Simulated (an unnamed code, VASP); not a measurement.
**Al3Cu: VASP beside the unnamed code**

```
Al Cu
1.0
     3.61723    0.00000    0.00000
     0.00000    4.18235    0.00000
     0.00000    0.00000    3.76506
Al Cu
3 1
Direct
  0.00000 0.50000 0.50000
  0.50000 0.00000 0.50000
  0.50000 0.50000 0.00000
  0.00000 0.00000 0.00000
```

Change from the starting cell: strain +e along x and -e along y -0.0733, strain +e along z and -e/2 along x and y -0.0233.

Alike in both runs: task single point; functional LDA; k mesh 10 × 10 × 10; occupations gaussian, width 0.15 eV; no spin polarisation.

|  | VASP | unnamed code |
| --- | --- | --- |
| version | VASP 6.6.1 | unnamed code |
| potentials or method | VASP PAW LDA potentials, release 64 (Al, Cu), cutoff 520 eV | scalar-relativistic, plane waves, PAW |
| valence electrons in the cell | 20 | 28 |

The unnamed code gave:

| Quantity | Value |
| --- | --- |
| gap on the k mesh at the Fermi level (eV) | none |
| pressure (GPa) | 1.7 |
| traceless stress, the component that is largest in VASP (GPa) | -7.85 |

Q: What did VASP give for the same quantities?

A: gap on the k mesh at the Fermi level (eV): none; pressure (GPa): 2.0; traceless stress, the component that is largest in VASP (GPa): -7.88.

LDA's correlation is that of Perdew and Zunger in VASP and of Perdew and Wang (1992) in the unnamed code. A gap of «none» marks a metal or a gap that the smearing closes. VASP's potentials hold 20 valence electrons a cell and the unnamed code's 28, so a difference there can come from the potentials and not from the codes.

Cost of the runs:

|  | VASP | unnamed code |
| --- | --- | --- |
| wall time | not given | 23 s |
| run on | 1 core | 2 threads |
| processor | Intel Xeon 6975P-C | Arm Neoverse N1 |
| launch command | `mpirun -np 1 vasp_std > vasp.out` | `dft run input.yaml --threads 2 --pin off --max-ram 4096MiB --backend cpu --events-out ev --progress --plain --runs-dir out` |

Each time is that of a single run on a shared host, so it is rough. A run may also have computed things that aren't shown. The unnamed code was a development build.
